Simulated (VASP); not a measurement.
# H2Ir12O in VASP: a series of runs

Runs on H2Ir12O. Level: PBE+D3(BJ). Tasks: single point.

All numbers are computed with VASP 6.6.1; they aren't measurements. Logs are shortened: lines on timing, memory, paths and dates and some standing lists are left out, and cuts for length are marked.

## Step 1: The cell of the first run

The cell holds a slab with vacuum, 15 atoms: a = 5.431 Å, b = 5.431 Å, c = 23.041 Å, α = 90.00°, β = 90.00°, γ = 120.00°.

## Step 2: Single point, PBE+D3(BJ)

The input, INCAR:

```
PREC = Accurate
ENCUT = 520
EDIFF = 1E-6
ISMEAR = 0
SIGMA = 0.1
LREAL = Auto
LASPH = T
NELM = 60
ALGO = Normal
ISIF = 2
LWAVE = F
LCHARG = T
LDIPOL = T
IDIPOL = 3
DIPOL = 0.5 0.5 0.481
GGA = PE
IVDW = 12
LELF = T
LVHAR = T
LVACPOTAV = T
NBANDS = 71
```

The input, KPOINTS:

```
Automatic mesh
0
Gamma
  4 4 1
```

The input, POSCAR:

```
H2Ir12O
1.0
    5.4313155574      0.0000000000      0.0000000000
   -2.7156577787      4.7036572487      0.0000000000
    0.0000000000      0.0000000000     23.0408505826
Ir O H
12 1 2
Direct
    0.3333333333      0.1666666667      0.3472094041
    0.3333333333      0.6666666667      0.3472094041
    0.8333333333      0.1666666667      0.3472094041
    0.8333333333      0.6666666667      0.3472094041
    0.6667753663      0.3334662488      0.4421074284
    0.6673382767      0.8338216218      0.4414950495
    0.1659679173      0.3326067212      0.4415475706
    0.1658395355      0.8344896305      0.4415556224
   -0.0008195262      0.4996334907      0.5356151383
    0.0017072489     -0.0008425568      0.5376883213
    0.5004122738      0.4996957443      0.5357142662
    0.5002104635      0.0007842342      0.5355164515
    0.9760585597      0.0101551482      0.6398199341
    0.7685990323     -0.1127558977      0.6407467010
    1.0043139059      0.2033939869      0.6404671504
```

Potentials or basis: VASP PAW PBE potentials, release 64 (Ir, O, H).

Launch:

```bash
> cat potpaw_PBE.64/Ir/POTCAR potpaw_PBE.64/O/POTCAR potpaw_PBE.64/H/POTCAR > POTCAR
> mpirun -np 1 vasp_std > vasp.out
```

OUTCAR:

```text
PREC = Accurate
   ENCUT = 520
   EDIFF = 1E-6
   ISMEAR = 0
   LREAL = Auto
   LASPH = T
   NELM = 60
   ISIF = 2
   GGA = PE
   IVDW = 12
 IVDW          = 12

 ion  position               nearest neighbor table
   1  0.333  0.167  0.347-   8 2.68   7 2.68   5 2.69   3 2.72   3 2.72   2 2.72   2 2.72   4 2.72
                             4 2.72
   2  0.333  0.667  0.347-   6 2.68   7 2.68   8 2.69   4 2.72   4 2.72   3 2.72   1 2.72   1 2.72
                             3 2.72
   3  0.833  0.167  0.347-   6 2.68   7 2.68   5 2.69   1 2.72   1 2.72   2 2.72   4 2.72   4 2.72
                             2 2.72
   4  0.833  0.667  0.347-   8 2.68   6 2.68   5 2.69   2 2.72   2 2.72   1 2.72   3 2.72   3 2.72
                             1 2.72
   5  0.667  0.333  0.442-  12 2.66   9 2.66  11 2.66   4 2.69   3 2.69   1 2.69   7 2.71   6 2.72
                             8 2.72   8 2.72   6 2.72   7 2.72
   6  0.667  0.834  0.441-  12 2.68   3 2.68   4 2.68  11 2.68   2 2.68   8 2.71   7 2.71   5 2.72
                             5 2.72  10 2.72   7 2.72   8 2.73
   7  0.166  0.333  0.442-   9 2.68   3 2.68  11 2.68   1 2.68   2 2.68   8 2.71   6 2.71   5 2.71
                            10 2.71   5 2.72   6 2.72   8 2.73
   8  0.166  0.834  0.442-  12 2.68   1 2.68   4 2.68   9 2.68   2 2.69  10 2.70   7 2.71   6 2.71
                             5 2.72   5 2.72   6 2.73   7 2.73
   9  0.999  0.500  0.536-   5 2.66   7 2.68   8 2.68  10 2.71  11 2.71  12 2.71  12 2.72  11 2.72
                            10 2.73
  10  0.002  0.999  0.538-  13 2.36   8 2.70  12 2.70   9 2.71  11 2.71   7 2.71   6 2.72  11 2.72
                             9 2.73  12 2.73
  11  0.500  0.500  0.536-   5 2.66   7 2.68   6 2.68   9 2.71  12 2.71  10 2.71  10 2.72  12 2.72
                             9 2.72
  12  0.500  0.001  0.536-   5 2.66   8 2.68   6 2.68  10 2.70  11 2.71   9 2.71   9 2.72  11 2.72
                            10 2.73
  13  0.976  0.010  0.640-  14 0.98  15 0.98  10 2.36
  14  0.769  0.887  0.641-  13 0.98
  15  0.004  0.203  0.640-  13 0.98

  LATTYP: Found a hexagonal cell.
 ALAT       =     5.4313155574
 C/A-ratio  =     4.2422227799

  Lattice vectors:

 A1 = (   5.4313155574,   0.0000000000,   0.0000000000)
 A2 = (  -2.7156577787,   4.7036572487,   0.0000000000)
 A3 = (   0.0000000000,   0.0000000000,  23.0408505826)

Analysis of symmetry for initial positions (statically):
=====================================================================
 Subroutine PRICEL returns:
 Original cell was already a primitive cell.

 Routine SETGRP: Setting up the symmetry group for a
 hexagonal supercell.

 Subroutine GETGRP returns: Found  1 space group operations
 (whereof  1 operations were pure point group operations)
 out of a pool of 24 trial point group operations.

The static configuration has the point symmetry C_1 .

Analysis of symmetry for dynamics (positions and initial velocities):
=====================================================================
 Subroutine PRICEL returns:
 Original cell was already a primitive cell.

 Routine SETGRP: Setting up the symmetry group for a
 hexagonal supercell.

 Subroutine GETGRP returns: Found  1 space group operations
 (whereof  1 operations were pure point group operations)
 out of a pool of 24 trial point group operations.

The dynamic configuration has the point symmetry C_1 .

 Subroutine INISYM returns: Found  1 space group operations
 (whereof  1 operations are pure point group operations),
 and found     1 'primitive' translations

----------------------------------------------------------------------------------------

                                     Primitive cell

  volume of cell :     588.6257

  direct lattice vectors                    reciprocal lattice vectors
     5.431315557  0.000000000  0.000000000     0.184117455  0.106300262  0.000000000
    -2.715657779  4.703657249  0.000000000     0.000000000  0.212600525  0.000000000
     0.000000000  0.000000000 23.040850583     0.000000000  0.000000000  0.043401176

  length of vectors
     5.431315557  5.431315557 23.040850583     0.212600525  0.212600525  0.043401176

  position of ions in fractional coordinates (direct lattice)
     0.333333333  0.166666667  0.347209404
     0.333333333  0.666666667  0.347209404
     0.833333333  0.166666667  0.347209404
     0.833333333  0.666666667  0.347209404
[... 54 lines left out ...]
 Found     10 irreducible k-points:

 Following reciprocal coordinates:
            Coordinates               Weight
  0.000000  0.000000  0.000000      1.000000
  0.250000  0.000000  0.000000      2.000000
  0.000000  0.250000  0.000000      2.000000
 -0.250000  0.250000  0.000000      2.000000
  0.500000  0.000000  0.000000      1.000000
  0.000000  0.500000  0.000000      1.000000
  0.500000  0.500000  0.000000      1.000000
  0.250000  0.250000  0.000000      2.000000
 -0.250000  0.500000  0.000000      2.000000
  0.500000  0.250000  0.000000      2.000000
   k-points           NKPTS =     10   k-points in BZ     NKDIM =     10   number of bands    NBANDS=     71
   number of dos      NEDOS =    301   number of ions     NIONS =     15
   total plane-waves  NPLWV = 288000
   dimension x,y,z NGX =    40 NGY =   40 NGZ =  180
   dimension x,y,z NGXF=    80 NGYF=   80 NGZF=  360
   ions per type =              12   1   2
   NGX,Y,Z   is equivalent  to a cutoff of  12.24, 12.24, 12.99 a.u.
   NGXF,Y,Z  is equivalent  to a cutoff of  24.49, 24.49, 25.97 a.u.
 SYSTEM =  unknown system
   PREC   = accura    normal or accurate (medium, high low for compatibility)
   ISTART =      0    job   : 0-new  1-cont  2-samecut
   ICHARG =      2    charge: 1-file 2-atom 10-const
   ISPIN  =      1    spin polarized calculation?
   LNONCOLLINEAR =      F non collinear calculations
   LSORBIT =      F    spin-orbit coupling
   LASPH  =      T    aspherical Exc in radial PAW
   ENCUT  =  520.0 eV  38.22 Ry    6.18 a.u.  10.10 10.10 42.84*2*pi/ulx,y,z
   NELM   =     60;   NELMIN=  2; NELMDL= -5     # of ELM steps
   EDIFF  = 0.1E-05   stopping-criterion for ELM
   LREAL  =      T    real-space projection
   EDIFFG = 0.1E-04   stopping-criterion for IOM
   NSW    =      0    number of steps for IOM
   IBRION =     -1    ionic relax: 0-MD 1-quasi-New 2-CG
   NFREE  =      0    steps in history (QN), initial steepest desc. (CG)
   ISIF   =      2    stress and relaxation
   ISYM   =      2    0-nonsym 1-usesym 2-fastsym
   POTIM  = 0.5000    time-step for ionic-motion
   TEBEG  =    0.0;   TEEND  =   0.0 temperature during run
   PSTRESS=    0.0 pullay stress
   NELECT =     116.0000    total number of electrons
   NUPDOWN=      -1.0000    fix difference up-down
   EMIN   =  10.00;   EMAX   =-10.00  energy-range for DOS
   EFERMI =   0.00;   METHOD = LEGACY
   ISMEAR =     0;   SIGMA  =   0.10  broadening in eV -4-tet -1-fermi 0-gaus
   EFERMI_NEDOS =   21; number of points for ismear=-14 and -15
   IALGO  =     38    algorithm
   IMIX   =      4    mixing-type and parameters
     AMIX     =   0.40;   BMIX     =  1.00
     AMIX_MAG =   1.60;   BMIX_MAG =  1.00
  volume/ion in A,a.u.               =      39.24       264.82
  Fermi-wavevector in a.u.,A,eV,Ry     =   0.952682  1.800307 12.348677  0.907602
  Thomas-Fermi vector in A             =   2.081267
   LORBIT       =      0    0 simple, 1 ext, 2 COOP (PROOUT), +10 PAW based schemes
   GGA     = PE    functional components
   LHFCALC =     F    Hartree Fock is set to
   AEXX    =    0.0000 exact exchange contribution
   IVDW    =    12    specifies the selected vdW correction
   LEPSILON=     F    determine dielectric tensor
   LRPA    =     F    only Hartree local field effects (RPA)
 non-spin polarized calculation
 Gauss-broadening in eV      SIGMA  =   0.10
  energy-cutoff  :      520.00
  volume of cell :      588.63
 maximum number of plane-waves:     15871
   NGX = 21   NGY = 21   NGZ = 85

 dipolmoment           0.000000      0.000000      0.103031 electrons x Angstroem

 number of electron     116.0000001 magnetization

 dipolmoment           0.000000      0.000000     -0.169178 electrons x Angstroem

 Free energy of the ion-electron system (eV)
  ---------------------------------------------------
  ext. energy  EPLUGINS =         0.00000000
  ---------------------------------------------------
  free energy    TOTEN  =      -113.40870505 eV

  energy without entropy =     -113.30753449  energy(sigma->0) =     -113.35811977

 E-fermi :  -0.1723     XC(G=0):  -5.1974

 val. band max:       -0.1904750584   @ k =   0.0000   0.2500   0.0000
 cond. band min:      -0.1599766519   @ k =   0.2500   0.0000   0.0000
 fundamental gap:      0.0304984064
 Fermi energy:        -0.1723209774

 k-point     1 :       0.0000    0.0000    0.0000
  band No.  band energies     occupation
      1     -22.3908      2.00000
      2     -10.4446      2.00000
      3      -9.9760      2.00000
      4      -8.4339      2.00000
      5      -8.0351      2.00000
      6      -7.7208      2.00000
[... 719 lines left out ...]
     69       0.6432      0.00000
     70       0.7665      0.00000
 [bands above 70 left out]

------------------------ aborting loop because EDIFF is reached ----------------------------------------

 Edisp (eV)   -6.07419

 E8    (eV) :    -2.9215

  FORCE on cell =-STRESS in cart. coord.  units (eV):
  Direction    XX          YY          ZZ          XY          YZ          ZX
  --------------------------------------------------------------------------------------
  -------------------------------------------------------------------------------------
  Total     -10.99509   -10.83834     0.62882     0.09832    -0.03214     0.00188
  in kB     -29.92749   -29.50083     1.71157     0.26763    -0.08748     0.00512
  external pressure =      -19.24 kB  Pullay stress =        0.00 kB

 VOLUME and BASIS-vectors are now :
 -----------------------------------------------------------------------------
  energy-cutoff  :      520.00
  volume of cell :      588.63
      direct lattice vectors                 reciprocal lattice vectors
     5.431315557  0.000000000  0.000000000     0.184117455  0.106300262  0.000000000
    -2.715657779  4.703657249  0.000000000     0.000000000  0.212600525  0.000000000
     0.000000000  0.000000000 23.040850583     0.000000000  0.000000000  0.043401176

 POSITION                                       TOTAL-FORCE (eV/Angst)
 -----------------------------------------------------------------------------------
      1.35783      0.78394      8.00000        -0.037916     -0.005287     -0.048722
     -0.00000      3.13577      8.00000        -0.008841     -0.000964     -0.102203
      4.07349      0.78394      8.00000         0.039724     -0.020974     -0.030250
      2.71566      3.13577      8.00000        -0.005091      0.038166     -0.033441
      2.71589      1.56851     10.18653         0.009762     -0.003968      0.006257
      1.36015      3.92201     10.17242         0.004349      0.007028      0.013089
     -0.00182      1.56447     10.17363        -0.004562     -0.006119      0.014730
     -1.36546      3.92515     10.17382         0.002876     -0.003254      0.012674
      4.07003      2.35010     12.34103         0.003501      0.000817      0.048045
     -2.70410      4.69969     12.38880         0.011103     -0.002678      0.031767
      1.36089      2.35040     12.34331        -0.004443      0.001626      0.047533
      2.71467      0.00369     12.33875        -0.002095     -0.002900      0.046057
      5.27370      0.04777     14.74200         0.032429     -0.008981     -0.015594
      1.76505      4.17329     14.76335        -0.046596     -0.088558      0.005029
     -0.52892      0.95670     14.75691         0.005799      0.096045      0.005030
 -----------------------------------------------------------------------------------
    total drift:                                0.001295     -0.001803     -0.003586

  FREE ENERGIE OF THE ION-ELECTRON SYSTEM (eV)
  ---------------------------------------------------
  free  energy   TOTEN  =      -119.4828984401 eV

  energy  without entropy=     -119.3817278800  energy(sigma->0) =     -119.43231316

 vacuum level on the upper side and lower side of the slab         3.971         5.169
```

Wall time 44 min (1 thread of Intel Xeon 8259CL, shared host); peak memory 0.77 GiB.

What came out:

```yaml
Free_energy: -119.4829 eV
Largest_force: 0.103 eV/Å
Band_gap_on_the_k_mesh: zero (bands 58 and 59 overlap by 1.18 eV)
Dispersion_energy_per_atom: -0.405 eV
```

Forces on the atoms (eV/Å):
```
Ir  -0.038 -0.005 -0.049
Ir  -0.009 -0.001 -0.102
Ir   0.040 -0.021 -0.030
Ir  -0.005  0.038 -0.033
Ir   0.010 -0.004  0.006
Ir   0.004  0.007  0.013
Ir  -0.005 -0.006  0.015
Ir   0.003 -0.003  0.013
Ir   0.004  0.001  0.048
Ir   0.011 -0.003  0.032
Ir  -0.004  0.002  0.048
Ir  -0.002 -0.003  0.046
O    0.032 -0.009 -0.016
H   -0.047 -0.089  0.005
H    0.006  0.096  0.005
```

Levels at points of the mesh, in eV from the Fermi level:
```
           k point  band 55  band 56  band 57  band 58  band 59  band 60  band 61  band 62
(0.00, 0.00, 0.00)     0.45     0.50     0.66     0.66     0.71     0.89     0.93     0.96
(0.50, 0.00, 0.00)    -1.00    -0.98    -0.55    -0.53    -0.50    -0.39    -0.33    -0.23
(0.00, 0.50, 0.00)    -1.00    -0.98    -0.56    -0.52    -0.50    -0.39    -0.33    -0.22
(0.50, 0.50, 0.00)    -1.00    -0.98    -0.54    -0.52    -0.51    -0.39    -0.33    -0.20
```

Caveat: spin-orbit coupling is left out, which moves the levels of the heavy elements.

## Step 3: Single point, PBE+D3(BJ)

The input, INCAR:

```
SYSTEM = H2Ir12O
PREC = Accurate
ENCUT = 520
EDIFF = 1E-6
ISMEAR = 0
SIGMA = 0.1
LREAL = Auto
LASPH = .TRUE.
NELM = 80
ALGO = Normal
ISIF = 2
LWAVE = .FALSE.
LCHARG = .FALSE.
LDIPOL = .TRUE.
IDIPOL = 3
DIPOL = 0.5 0.5 0.481
GGA = PE
IVDW = 12
NBANDS = 71
```

The input, KPOINTS:

```
regular mesh
0
G
  4 4 1
  0 0 0
```

POSCAR is that of step 2.

Potentials or basis: VASP PAW PBE potentials, release 64 (Ir, O, H).

Launch:

```bash
> cat potpaw_PBE.64/Ir/POTCAR potpaw_PBE.64/O/POTCAR potpaw_PBE.64/H/POTCAR > POTCAR
> mpirun -np 1 vasp_std > vasp.out
```

Run time: 46 min. Hardware: 1 thread of Intel Xeon 8259CL, shared host; peak memory 0.77 GiB.

Results (log left out):

```yaml
Free_energy: -119.4829 eV
Largest_force: 0.103 eV/Å
Band_gap_on_the_k_mesh: zero (bands 58 and 59 overlap by 1.18 eV)
Dispersion_energy_per_atom: -0.405 eV
```

Forces in eV/Å, atoms in the order of the input:
```
Ir  -0.038 -0.005 -0.049
Ir  -0.009 -0.001 -0.102
Ir   0.040 -0.021 -0.030
Ir  -0.005  0.038 -0.033
Ir   0.010 -0.004  0.006
Ir   0.004  0.007  0.013
Ir  -0.005 -0.006  0.015
Ir   0.003 -0.003  0.013
Ir   0.004  0.001  0.048
Ir   0.011 -0.003  0.032
Ir  -0.004  0.002  0.048
Ir  -0.002 -0.003  0.046
O    0.032 -0.009 -0.016
H   -0.047 -0.089  0.005
H    0.006  0.096  0.005
```

Levels at points of the mesh, in eV from the Fermi level:
```
           k point  band 55  band 56  band 57  band 58  band 59  band 60  band 61  band 62
(0.00, 0.00, 0.00)     0.45     0.50     0.66     0.66     0.71     0.89     0.93     0.96
(0.50, 0.00, 0.00)    -1.00    -0.98    -0.55    -0.53    -0.50    -0.39    -0.33    -0.23
(0.00, 0.50, 0.00)    -1.00    -0.98    -0.56    -0.52    -0.50    -0.39    -0.33    -0.22
(0.50, 0.50, 0.00)    -1.00    -0.98    -0.54    -0.52    -0.51    -0.39    -0.33    -0.20
```

Caveat: spin-orbit coupling is left out, which moves the levels of the heavy elements.

## Step 4: Single point, PBE+D3(BJ)

This run uses another cell than the first one.

The input, INCAR:

```
PREC = Accurate
ENCUT = 520
EDIFF = 1E-7
ISMEAR = 0
SIGMA = 0.1
LREAL = Auto
LASPH = T
NELM = 100
ALGO = Normal
ISIF = 2
LWAVE = F
LCHARG = F
LDIPOL = T
IDIPOL = 3
DIPOL = 0.5 0.5 0.475
GGA = PE
IVDW = 12
NBANDS = 71
```

The input, KPOINTS:

```
regular mesh
0
Gamma
  4 4 1
```

The input, POSCAR:

```
H2Ir12O
1.0
    5.4313155574      0.0000000000      0.0000000000
   -2.7156577787      4.7036572487      0.0000000000
    0.0000000000      0.0000000000     23.3472505826
Ir O H
12 1 2
Direct
    0.3333333333      0.1666666667      0.3426527664
    0.3333333333      0.6666666667      0.3426527664
    0.8333333333      0.1666666667      0.3426527664
    0.8333333333      0.6666666667      0.3426527664
    0.6661310492      0.3323823964      0.4357633385
    0.6663808598      0.8339724952      0.4358047550
    0.1663518139      0.3330350217      0.4363764802
    0.1682957624      0.8339388672      0.4357751420
    0.0002165277      0.4995882251      0.5285462546
    0.0000330478      0.0007208776      0.5286914006
    0.4989188053      0.4993481128      0.5287410230
    0.4971296044     -0.0017843523      0.5305992596
    0.5334702682      0.0249697235      0.6312183159
    0.7107371336      0.0179292540      0.6316793597
    0.5973236892      0.2288481920      0.6328180082
```

Launch:

```bash
> cat potpaw_PBE.64/Ir/POTCAR potpaw_PBE.64/O/POTCAR potpaw_PBE.64/H/POTCAR > POTCAR
> mpirun -np 1 vasp_std > vasp.out
```

It took 51 min on 1 thread of Intel Xeon 8259CL, shared host; peak memory 0.77 GiB.

The run converged. Its results:

| Item | Value |
| --- | --- |
| Free energy | -119.4833 eV |
| Largest force | 0.095 eV/Å |
| Band gap on the k mesh | zero (bands 58 and 59 overlap by 1.17 eV) |
| Dispersion energy per atom | -0.405 eV |

Forces on the atoms (eV/Å):
```
Ir   0.029 -0.015 -0.019
Ir   0.013  0.029 -0.039
Ir  -0.039 -0.024 -0.019
Ir  -0.003  0.005 -0.094
Ir  -0.002  0.007 -0.004
Ir   0.003 -0.002  0.004
Ir   0.001 -0.002 -0.007
Ir  -0.004 -0.001  0.012
Ir   0.000  0.012  0.038
Ir   0.003 -0.008  0.036
Ir   0.000  0.011  0.043
Ir   0.001 -0.018  0.048
O   -0.023 -0.025  0.004
H    0.066 -0.031  0.003
H   -0.045  0.064 -0.005
```

Levels at points of the mesh, in eV from the Fermi level:
| k point | band 54 | band 55 | band 56 | band 57 | band 58 | band 59 | band 60 | band 61 | band 62 | band 63 |
| --- | --- | --- | --- | --- | --- | --- | --- | --- | --- | --- |
| (0.00, 0.00, 0.00) | 0.45 | 0.45 | 0.50 | 0.66 | 0.66 | 0.71 | 0.89 | 0.93 | 0.96 | 0.96 |
| (0.50, 0.00, 0.00) | -1.18 | -1.00 | -0.98 | -0.54 | -0.53 | -0.51 | -0.39 | -0.33 | -0.20 | 0.37 |
| (0.00, 0.50, 0.00) | -1.19 | -1.00 | -0.98 | -0.55 | -0.53 | -0.50 | -0.39 | -0.33 | -0.23 | 0.39 |
| (0.50, 0.50, 0.00) | -1.19 | -1.00 | -0.98 | -0.56 | -0.52 | -0.50 | -0.39 | -0.33 | -0.21 | 0.38 |

Caveat: spin-orbit coupling is left out, which moves the levels of the heavy elements.

The gap in the log of VASP goes by the Fermi energy; the results here count the filled bands.